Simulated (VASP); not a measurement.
## MgTe: single point with HSE06

MgTe:

```
Mg Te
1.0
     4.57764   -0.02426    0.00000
    -2.30983    3.97648    0.00000
     0.00000    0.00000    7.45509
Mg Te
2 2
Cartesian
  -0.0159 2.6428 -0.0045
  2.2837 1.3094 3.7230
  -0.0007 2.6431 2.8002
  2.2686 1.3092 6.5277
```

This cell differs from its parent crystal: shear xy strain -1.1%.

```yaml
Program: VASP 6.6.1
Task: single point
Functional: HSE06
Potentials_or_basis: VASP PAW PBE potentials, release 64 (Mg, Te)
Cutoff: 520 eV
k_mesh: 6 × 6 × 2
Occupations: gaussian, width 0.01 eV
Spin: no spin polarisation
```

* Pressure: -0.2 GPa
* Band gap on the k mesh: 3.18 eV

Forces in eV/Å, atoms in the order of the input:
```
Mg  -0.001  0.000 -0.002
Mg   0.001  0.000 -0.002
Te  -0.002  0.000  0.002
Te   0.002  0.000  0.002
```

Stress tensor (GPa, compression positive):
```
-0.23  0.13  0.00
 0.13 -0.23  0.00
 0.00  0.00 -0.26
```

Levels at points of the mesh, in eV from the valence-band top:
| k point | band 6 | band 7 | band 8 | band 9 | band 10 | band 11 |
| --- | --- | --- | --- | --- | --- | --- |
| (0.00, 0.00, 0.00) | -0.04 | -0.02 | 0.00 | 3.18 | 3.74 | 6.12 |
| (0.50, 0.00, 0.00) | -1.38 | -1.05 | -0.54 | 3.88 | 4.61 | 5.01 |
| (0.00, 0.50, 0.00) | -1.34 | -1.07 | -0.50 | 3.92 | 4.66 | 5.04 |
| (0.50, 0.50, 0.00) | -1.30 | -1.09 | -0.46 | 3.97 | 4.72 | 5.08 |
| (0.00, 0.00, 0.50) | -0.33 | -0.27 | -0.27 | 4.24 | 4.24 | 6.39 |
| (0.50, 0.00, 0.50) | -1.00 | -0.98 | -0.98 | 3.96 | 3.96 | 5.07 |
| (0.00, 0.50, 0.50) | -0.98 | -0.96 | -0.96 | 3.97 | 3.97 | 5.08 |
| (0.50, 0.50, 0.50) | -0.97 | -0.92 | -0.92 | 3.98 | 3.98 | 5.09 |

It took 47 min on 1 thread of Intel(R) Xeon(R) 6975P-C (Granite Rapids), on a shared host, peak memory 0.44 GiB.

Caveat: the k points lie up to 0.42 Å⁻¹ apart; the cell differs from its parent crystal (shear xy strain -1.1%); the PAW data sets were made with another functional, which shifts forces and pressure a little; spin-orbit coupling is left out, which moves the levels of the heavy elements.
